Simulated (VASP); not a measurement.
Wanted: the native input for a VASP 6.6.1 run.

```yaml
Task: single point
Functional: PBEsol
Potentials_or_basis: VASP PAW PBE potentials, release 64 (Cd, Se, Te, Zn)
Cutoff: 400 eV
k_mesh: 6 × 6 × 4
Occupations: fermi-dirac, width 0.05 eV
Spin: no spin polarisation
Dipole_correction: no
Further_INCAR_settings: ALGO = Normal; EDIFF = 1e-06; NBANDS = 26
```

The structure of ZnCdTeSe (an interface model) lies in POSCAR:

```
ZnCdTeSe
1.0
    3.0329650000      3.0329650000      0.0000000000
   -3.0329650000      3.0329650000      0.0000000000
    0.0000000000      0.0000000000      6.0782410000
Cd Se Te Zn
1 1 1 1
Direct
    0.0000000000      0.0000000000      0.0000000000
    0.5000000000      0.0000000000      0.2505060000
    0.0000000000      0.5000000000      0.7505060000
    0.5000000000      0.5000000000      0.5010130000
```

The input as run:

INCAR

```
SYSTEM = ZnCdTeSe
PREC = Accurate ; ENCUT = 400
EDIFF = 1E-6 ; ISMEAR = -1
SIGMA = 0.05 ; LREAL = .False.
LASPH = .True. ; NELM = 120
ALGO = Normal ; ISIF = 2
LWAVE = .False. ; LCHARG = .False.
GGA = PS ; NBANDS = 26
GGA_COMPAT = .False.
```

KPOINTS

```
regular mesh
0
Gamma
  6 6 4
  0 0 0
```

Potentials or basis: VASP PAW PBE potentials, release 64 (Cd, Se, Te, Zn).

The run is started by

```sh
$ cat potpaw_PBE.64/Cd/POTCAR potpaw_PBE.64/Se/POTCAR potpaw_PBE.64/Te/POTCAR potpaw_PBE.64/Zn/POTCAR > POTCAR
$ mpirun -np 1 vasp_std > vasp.out
```

Results of the run:

```yaml
Pressure: 1.1 GPa
Largest_force: 1.453 eV/Å
Band_gap_on_the_k_mesh: 0.76 eV, direct
```

Caveat: the PAW data sets were made with another functional, which shifts forces and pressure a little; spin-orbit coupling is left out, which moves the levels of the heavy elements.

Wall time 2.1 min on 1 thread of Intel Xeon 8259CL, with other jobs on the host, peak memory 0.26 GiB.
